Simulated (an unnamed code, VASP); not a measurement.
## One calculation of C, two programs

The input INCAR:

```
SYSTEM = C
  PREC = Accurate
  ENCUT = 520
  EDIFF = 1E-6
  ISMEAR = 0
  SIGMA = 0.05
  LREAL = .False.
  LASPH = .True.
  NELM = 100
  ALGO = Normal
  ISIF = 2
  LWAVE = .False.
  LCHARG = .False.
  NBANDS = 36
```

KPOINTS

```
regular mesh
0
Gamma
  12 12 2
  0 0 0
```

File POSCAR:

```
C
1.0
    2.4340000000      0.0000000000      0.0000000000
   -1.2170000000      2.1079058328      0.0000000000
    0.0000000000      0.0000000000     12.9064000000
C
12
Direct
    0.0000000000      0.0000000000      0.1868599868
    0.0000000000      0.0000000000      0.6868599868
    0.0000000000      0.0000000000      0.3131400132
    0.0000000000      0.0000000000      0.8131400132
    0.3333333333      0.6666666667      0.5207718743
    0.6666666667      0.3333333333      0.0207718743
    0.3333333333      0.6666666667      0.9792281257
    0.6666666667      0.3333333333      0.4792281257
    0.3333333333      0.6666666667      0.6450609412
    0.6666666667      0.3333333333      0.1450609412
    0.3333333333      0.6666666667      0.8549390588
    0.6666666667      0.3333333333      0.3549390588
```

Input for the unnamed code:

```yaml
crystal:
  lattice:
    - [2.434, 0.0, 0.0]
    - [-1.217, 2.1079058328, 0.0]
    - [0.0, 0.0, 12.9064]
  atoms:
    - { symbol: C, position: [0.0, 0.0, 0.1868599868] }
    - { symbol: C, position: [0.0, 0.0, 0.6868599868] }
    - { symbol: C, position: [0.0, 0.0, 0.3131400132] }
    - { symbol: C, position: [0.0, 0.0, 0.8131400132] }
    - { symbol: C, position: [0.3333333333, 0.6666666667, 0.5207718743] }
    - { symbol: C, position: [0.6666666667, 0.3333333333, 0.0207718743] }
    - { symbol: C, position: [0.3333333333, 0.6666666667, 0.9792281257] }
    - { symbol: C, position: [0.6666666667, 0.3333333333, 0.4792281257] }
    - { symbol: C, position: [0.3333333333, 0.6666666667, 0.6450609412] }
    - { symbol: C, position: [0.6666666667, 0.3333333333, 0.1450609412] }
    - { symbol: C, position: [0.3333333333, 0.6666666667, 0.8549390588] }
    - { symbol: C, position: [0.6666666667, 0.3333333333, 0.3549390588] }
basis:
  ecutwfc: 520.0
kpoints:
  mp_grid: { grid: [12, 12, 2] }
hamiltonian:
  xc: lda
  pseudopotentials: { kind: paw, paw: { folder: soft_1 } }
scf:
  occupations: { method: gaussian, width: 0.05 }
output:
  forces: true
  stress: true
  eigenvalues: true
```

Alike in both runs: task single point; functional LDA; k mesh 12 × 12 × 2; occupations gaussian, width 0.05 eV; no spin polarisation.

```csv
,VASP,unnamed code
version,VASP 6.6.1,unnamed code
potentials or method,"VASP PAW LDA potentials, release 64 (C), cutoff 520 eV","scalar-relativistic, plane waves, PAW"
valence electrons in the cell,48,48
```

The unnamed code gave:

```
gap on the k mesh at the Fermi level (eV)                     : 3.63
least direct gap on the mesh (eV)                             : 3.63
pressure (GPa)                                                : 2.2
traceless stress, the component that is largest in VASP (GPa) : -57.24
rms of the force components (eV/Å)                            : 0.031
```

Question: What did VASP give for the same quantities?

Answer: gap on the k mesh at the Fermi level (eV): 3.63; least direct gap on the mesh (eV): 3.63; pressure (GPa): 3.9; traceless stress, the component that is largest in VASP (GPa): -57.52; rms of the force components (eV/Å): 0.031.

LDA's correlation is that of Perdew and Zunger in VASP and of Perdew and Wang (1992) in the unnamed code. Atom by atom the forces differ by 0.016 eV/Å (rms over components).

Time and hardware:

|  | unnamed code | VASP |
| --- | --- | --- |
| wall time | 6.1 s | not given |
| run on | 2 threads | 1 core |
| processor | Arm Neoverse N1 | Intel Xeon 6975P-C (Granite Rapids) |
| launch command | `dft run input.yaml --threads 2 --pin off --max-ram 4096MiB --backend cpu --events-out ev --progress --plain --runs-dir out` | `mpirun -np 1 vasp_std > vasp.out` |

Each time is that of a single run on a host shared with other jobs, which can slow it. A time includes anything else that the run computed. The unnamed code was a development build.
